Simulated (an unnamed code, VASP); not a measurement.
**MgSe: VASP beside the unnamed code**

File POSCAR:

```
MgSe
1.0
    0.0000000000      2.9689276942      2.9689276942
    2.9689276942      0.0000000000      2.9689276942
    2.9689276942      2.9689276942      0.0000000000
Mg Se
1 1
Direct
    0.0000000000      0.0000000000      0.0000000000
    0.2500000000      0.2500000000      0.2500000000
```

File INCAR.step1:

```
ALGO = Normal
EDIFF = 1E-5
ENCUT = 660
GGA = PE
GGA_COMPAT = False
ISMEAR = 0
LASPH = True
LCHARG = False
LREAL = False
LWAVE = True
NBANDS = 11
NELM = 120
PREC = Accurate
SIGMA = 0.1
```

The input INCAR.step2:

```
ALGO = Normal
EDIFF = 1E-6
ENCUT = 660
GGA_COMPAT = False
ISIF = 2
ISMEAR = 0
ISTART = 1
LASPH = True
LCHARG = False
LMIXTAU = True
LREAL = False
LWAVE = False
METAGGA = R2SCAN
NBANDS = 11
NELM = 120
PREC = Accurate
SIGMA = 0.1
```

The input KPOINTS:

```
k-points
0
Gamma
  4 4 4
```

Input for the unnamed code:

```yaml
crystal:
  lattice:
    - [0.0, 2.9689276942, 2.9689276942]
    - [2.9689276942, 0.0, 2.9689276942]
    - [2.9689276942, 2.9689276942, 0.0]
  atoms:
    - { symbol: Mg, position: [0.0, 0.0, 0.0] }
    - { symbol: Se, position: [0.25, 0.25, 0.25] }
basis:
  ecutwfc: 500
kpoints:
  mp_grid: { grid: [4, 4, 4] }
hamiltonian:
  xc: r2scan
scf:
  occupations: { method: gaussian, width: 0.1 }
  max_iter: 80
  convergence: { dr2_threshold: "1e-9 eV" }
output:
  forces: true
  stress: true
  eigenvalues: true
```

Alike in both runs: task single point; functional r2SCAN; k mesh 4 × 4 × 4; occupations gaussian, width 0.1 eV; no spin polarisation.

|  | VASP | unnamed code |
| --- | --- | --- |
| version | VASP 6.6.1 | unnamed code |
| potentials or method | VASP PAW PBE potentials, release 64 (Mg, Se), cutoff 660 eV | scalar-relativistic, plane waves, PAW |
| valence electrons in the cell | 8 | 26 |

```tsv
	VASP	unnamed code	unnamed code less VASP
gap on the k mesh at the Fermi level (eV)	3.33	3.35	+0.016
least direct gap on the mesh (eV)	3.33	3.35	+0.016
pressure (GPa)	0.1	0.3	+0.21
```

VASP's potentials were made for PBE, not for r2SCAN. VASP's potentials hold 8 valence electrons a cell and the unnamed code's 26, so a difference there can come from the potentials and not from the codes. The unnamed code's warnings: stress scf threshold loose.

The k mesh is coarse, so the values compare programs but aren't converged.

How long it took:

|  | VASP | unnamed code |
| --- | --- | --- |
| wall time | not given | 5.9 s |
| run on | 1 core | 1 thread |
| processor | Intel Xeon Platinum 8259CL (Skylake/Cascade Lake) | not recorded |
| launch command | `mpirun -np 1 vasp_std > vasp.out` | `dft run input.yaml --threads 1 --pin off --max-ram 1331MiB --backend cpu --events-out ev --progress --plain --runs-dir out` |

Each time is that of a single run on a shared host, so it is rough. A time includes anything else that the run computed. The unnamed code was a development build.
